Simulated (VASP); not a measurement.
# Al (Imm2) in VASP: a series of runs, part 2 of 2

VASP 6.6.1. The steps go on from the part before.

## (4) Single point, PBE+D3(BJ) (atom 1 (Al) moved +0.017 Å towards its neighbour atom 2 (Al) at 2.862 Å)

INCAR

```
SYSTEM = Al
PREC = Accurate
ENCUT = 520
EDIFF = 1E-7
ISMEAR = 0
SIGMA = 0.15
LREAL = .FALSE.
LASPH = .TRUE.
NELM = 80
ALGO = Fast
ISIF = 2
LWAVE = .FALSE.
LCHARG = .FALSE.
GGA = PE
IVDW = 12
NBANDS = 22
```

KPOINTS

```
regular mesh
0
G
  10 10 10
  0 0 0
```

POSCAR

```
Al
1.0
   -4.0479600000      4.0479600000      0.0000000000
   -4.0479600000      0.0000000000      4.0479600000
    0.0000000000      4.0479600000      4.0479600000
Al
8
Direct
   -0.0029171937      0.0000000000      0.0000000000
    0.5000000000      0.0000000000      0.0000000000
    0.0000000000      0.5000000000      0.0000000000
    0.0000000000      0.0000000000      0.5000000000
    0.5000000000      0.5000000000      0.0000000000
    0.5000000000      0.0000000000      0.5000000000
    0.0000000000      0.5000000000      0.5000000000
    0.5000000000      0.5000000000      0.5000000000
```

Potentials or basis: VASP PAW PBE potentials, release 64 (Al).

On the command line:

```console
$ cat potpaw_PBE.64/Al/POTCAR > POTCAR
$ mpirun -np 1 vasp_std > vasp.out
```

OUTCAR:

```text
SYSTEM = Al
   PREC = Accurate
   ENCUT = 520
   EDIFF = 1E-7
   ISMEAR = 0
   LREAL = .FALSE.
   LASPH = .TRUE.
   NELM = 80
   ISIF = 2
   GGA = PE
   IVDW = 12
 IVDW          = 12

 ion  position               nearest neighbor table
   1  0.997  0.000  0.000-   2 2.85   5 2.85   6 2.85   4 2.85   3 2.85   7 2.86   7 2.86   3 2.87
                             4 2.87   5 2.87   6 2.87   2 2.88
   2  0.500  0.000  0.000-   1 2.85   5 2.86   6 2.86   4 2.86   6 2.86   8 2.86   3 2.86   5 2.86
                             8 2.86   3 2.86   4 2.86   1 2.88
   3  0.000  0.500  0.000-   1 2.85   5 2.86   7 2.86   4 2.86   7 2.86   8 2.86   2 2.86   4 2.86
                             2 2.86   5 2.86   8 2.86   1 2.87
   4  0.000  0.000  0.500-   1 2.85   6 2.86   7 2.86   2 2.86   3 2.86   3 2.86   7 2.86   8 2.86
                             2 2.86   6 2.86   8 2.86   1 2.87
   5  0.500  0.500  0.000-   1 2.85   3 2.86   8 2.86   6 2.86   7 2.86   8 2.86   2 2.86   2 2.86
                             6 2.86   3 2.86   7 2.86   1 2.87
   6  0.500  0.000  0.500-   1 2.85   4 2.86   8 2.86   2 2.86   2 2.86   5 2.86   5 2.86   7 2.86
                             8 2.86   4 2.86   7 2.86   1 2.87
   7  0.000  0.500  0.500-   3 2.86   4 2.86   8 2.86   3 2.86   5 2.86   4 2.86   6 2.86   5 2.86
                             6 2.86   8 2.86   1 2.86   1 2.86
   8  0.500  0.500  0.500-   5 2.86   6 2.86   7 2.86   2 2.86   3 2.86   5 2.86   2 2.86   4 2.86
                             6 2.86   3 2.86   4 2.86   7 2.86

  LATTYP: Found a face centered cubic cell.
 ALAT       =     8.0959200000

  Lattice vectors:

 A1 = (  -4.0479600000,   4.0479600000,   0.0000000000)
 A2 = (  -4.0479600000,   0.0000000000,   4.0479600000)
 A3 = (   0.0000000000,   4.0479600000,   4.0479600000)

Analysis of symmetry for initial positions (statically):
=====================================================================
 Subroutine PRICEL returns:
 Original cell was already a primitive cell.

 Routine SETGRP: Setting up the symmetry group for a
 face centered cubic supercell.

 Subroutine GETGRP returns: Found  4 space group operations
 (whereof  4 operations were pure point group operations)
 out of a pool of 48 trial point group operations.

The static configuration has the point symmetry C_2v.

Analysis of symmetry for dynamics (positions and initial velocities):
=====================================================================
 Subroutine PRICEL returns:
 Original cell was already a primitive cell.

 Routine SETGRP: Setting up the symmetry group for a
 face centered cubic supercell.

 Subroutine GETGRP returns: Found  4 space group operations
 (whereof  4 operations were pure point group operations)
 out of a pool of 48 trial point group operations.

The dynamic configuration has the point symmetry C_2v.

 Subroutine INISYM returns: Found  4 space group operations
 (whereof  4 operations are pure point group operations),
 and found     1 'primitive' translations

----------------------------------------------------------------------------------------

                                     Primitive cell

  volume of cell :     132.6596

  direct lattice vectors                    reciprocal lattice vectors
    -4.047960000  4.047960000  0.000000000    -0.123519007  0.123519007 -0.123519007
    -4.047960000  0.000000000  4.047960000    -0.123519007 -0.123519007  0.123519007
     0.000000000  4.047960000  4.047960000     0.123519007  0.123519007  0.123519007
[... 79 lines left out ...]
   number of dos      NEDOS =    301   number of ions     NIONS =      8
   total plane-waves  NPLWV = 110592
   dimension x,y,z NGX =    48 NGY =   48 NGZ =   48
   dimension x,y,z NGXF=    96 NGYF=   96 NGZF=   96
   ions per type =               8
   NGX,Y,Z   is equivalent  to a cutoff of  13.94, 13.94, 13.94 a.u.
   NGXF,Y,Z  is equivalent  to a cutoff of  27.88, 27.88, 27.88 a.u.
 SYSTEM =  Al
   PREC   = accura    normal or accurate (medium, high low for compatibility)
   ISTART =      0    job   : 0-new  1-cont  2-samecut
   ICHARG =      2    charge: 1-file 2-atom 10-const
   ISPIN  =      1    spin polarized calculation?
   LNONCOLLINEAR =      F non collinear calculations
   LSORBIT =      F    spin-orbit coupling
   LASPH  =      T    aspherical Exc in radial PAW
   ENCUT  =  520.0 eV  38.22 Ry    6.18 a.u.  10.64 10.64 10.64*2*pi/ulx,y,z
   NELM   =     80;   NELMIN=  2; NELMDL= -5     # of ELM steps
   EDIFF  = 0.1E-06   stopping-criterion for ELM
   LREAL  =      F    real-space projection
   EDIFFG = 0.1E-05   stopping-criterion for IOM
   NSW    =      0    number of steps for IOM
   IBRION =     -1    ionic relax: 0-MD 1-quasi-New 2-CG
   NFREE  =      0    steps in history (QN), initial steepest desc. (CG)
   ISIF   =      2    stress and relaxation
   ISYM   =      2    0-nonsym 1-usesym 2-fastsym
   POTIM  = 0.5000    time-step for ionic-motion
   TEBEG  =    0.0;   TEEND  =   0.0 temperature during run
   PSTRESS=    0.0 pullay stress
   NELECT =      24.0000    total number of electrons
   NUPDOWN=      -1.0000    fix difference up-down
   EMIN   =  10.00;   EMAX   =-10.00  energy-range for DOS
   EFERMI =   0.00;   METHOD = LEGACY
   ISMEAR =     0;   SIGMA  =   0.15  broadening in eV -4-tet -1-fermi 0-gaus
   EFERMI_NEDOS =   21; number of points for ismear=-14 and -15
   IALGO  =     68    algorithm
   IMIX   =      4    mixing-type and parameters
     AMIX     =   0.40;   BMIX     =  1.00
     AMIX_MAG =   1.60;   BMIX_MAG =  1.00
  volume/ion in A,a.u.               =      16.58       111.90
  Fermi-wavevector in a.u.,A,eV,Ry     =   0.925903  1.749704 11.664236  0.857297
  Thomas-Fermi vector in A             =   2.051808
   LORBIT       =      0    0 simple, 1 ext, 2 COOP (PROOUT), +10 PAW based schemes
   GGA     = PE    functional components
   LHFCALC =     F    Hartree Fock is set to
   AEXX    =    0.0000 exact exchange contribution
   IVDW    =    12    specifies the selected vdW correction
   LEPSILON=     F    determine dielectric tensor
   LRPA    =     F    only Hartree local field effects (RPA)
 non-spin polarized calculation
 RMM-DIIS sequential band-by-band and
 Gauss-broadening in eV      SIGMA  =   0.15
  energy-cutoff  :      520.00
  volume of cell :      132.66
 maximum number of plane-waves:      3593
 NGX is ok and might be reduce to    48

 number of electron      24.0000000 magnetization

 Free energy of the ion-electron system (eV)
  ---------------------------------------------------
  ext. energy  EPLUGINS =         0.00000000
  ---------------------------------------------------
  free energy    TOTEN  =       -29.97994375 eV

  energy without entropy =      -29.93991828  energy(sigma->0) =      -29.95993102

 E-fermi :   7.9914     XC(G=0): -10.1788

 val. band max:        7.9743240541   @ k =   0.0000  -0.3000   0.3000
 cond. band min:       8.0164364130   @ k =   0.0000   0.3000   0.1000
 fundamental gap:      0.0421123589
 Fermi energy:         7.9913751506

 k-point     1 :       0.0000    0.0000    0.0000
  band No.  band energies     occupation
      1      -3.1522      2.00000
      2       3.3727      2.00000
      3       3.3743      2.00000
      4       3.3748      2.00000
      5       3.3750      2.00000
      6       3.5746      2.00000
[... 589 lines left out ...]
     21      13.3532      0.00000
     22      13.9575      0.00000

 [... further k-points ...]

------------------------ aborting loop because EDIFF is reached ----------------------------------------

 Edisp (eV)   -2.67670

 E8    (eV) :    -1.1968

  FORCE on cell =-STRESS in cart. coord.  units (eV):
  Direction    XX          YY          ZZ          XY          YZ          ZX
  --------------------------------------------------------------------------------------
  -------------------------------------------------------------------------------------
  Total      -3.15496    -3.15496    -3.15562    -0.00177     0.00000     0.00000
  in kB     -38.10358   -38.10358   -38.11154    -0.02133     0.00000     0.00000
  external pressure =      -38.11 kB  Pullay stress =        0.00 kB

 VOLUME and BASIS-vectors are now :
 -----------------------------------------------------------------------------
  energy-cutoff  :      520.00
  volume of cell :      132.66
      direct lattice vectors                 reciprocal lattice vectors
    -4.047960000  4.047960000  0.000000000    -0.123519007  0.123519007 -0.123519007
    -4.047960000  0.000000000  4.047960000    -0.123519007 -0.123519007  0.123519007
     0.000000000  4.047960000  4.047960000     0.123519007  0.123519007  0.123519007

 POSITION                                       TOTAL-FORCE (eV/Angst)
 -----------------------------------------------------------------------------------
     -4.03615      4.03615      0.00000        -0.051970      0.051970     -0.000000
     -2.02398      2.02398      0.00000         0.030974     -0.030974      0.000000
     -2.02398      0.00000      2.02398         0.014672      0.004258     -0.016278
      0.00000      2.02398      2.02398        -0.004258     -0.014672     -0.016278
     -4.04796      2.02398      2.02398        -0.004258     -0.014672      0.016278
     -2.02398      4.04796      2.02398         0.014672      0.004258      0.016278
     -2.02398      2.02398      4.04796        -0.001606      0.001606     -0.000000
     -4.04796      4.04796      4.04796         0.001774     -0.001774     -0.000000
 -----------------------------------------------------------------------------------
    total drift:                                0.000000     -0.000000      0.000000

  FREE ENERGIE OF THE ION-ELECTRON SYSTEM (eV)
  ---------------------------------------------------
  free  energy   TOTEN  =       -32.6566449467 eV

  energy  without entropy=      -32.6166194800  energy(sigma->0) =      -32.63663221
```

Wall time 5.9 min (1 thread of Intel Xeon 6975P-C (Granite Rapids), shared host); peak memory 0.54 GiB.

What came out:

```yaml
Free_energy: -32.6566 eV
Pressure: -3.8 GPa
Largest_force: 0.073 eV/Å
Band_gap_on_the_k_mesh: zero (bands 12 and 13 overlap by 2.82 eV)
Dispersion_energy_per_atom: -0.335 eV
```

Forces on the atoms (eV/Å):
```
Al  -0.052  0.052  0.000
Al   0.031 -0.031  0.000
Al   0.015  0.004 -0.016
Al  -0.004 -0.015 -0.016
Al  -0.004 -0.015  0.016
Al   0.015  0.004  0.016
Al  -0.002  0.002  0.000
Al   0.002 -0.002  0.000
```

Caveat: the cell differs from its parent crystal (atom 1 (Al) moved +0.017 Å towards its neighbour atom 2 (Al) at 2.862 Å); the cell stands under tension.

## (5) The runs side by side

```tsv
cell	further INCAR settings	gap on the mesh (eV)	pressure (GPa)	largest force (eV/Å)
as given, atomic positions A	ALGO = Fast; EDIFF = 1e-06; NBANDS = 22	none	-3.7	0.37
as given, atomic positions B	ALGO = Fast; EDIFF = 1e-06; NBANDS = 22	none	-3.8	0.22
as given, atomic positions C	ALGO = Fast; EDIFF = 1e-07; NBANDS = 22	none	-3.8	0.07
```

Alike in all rows: task single point; level PBE+D3(BJ); potentials or basis VASP PAW PBE potentials, release 64 (Al); no spin polarisation; k mesh 10 × 10 × 10; cutoff (eV) 520; smearing gaussian 0.15 eV.

Caveats: the cell stands under tension.

Total energies depend on the potentials used, so only differences within one code and one set of settings carry meaning.

The gap in the log of VASP goes by the Fermi energy; the results here count the filled bands.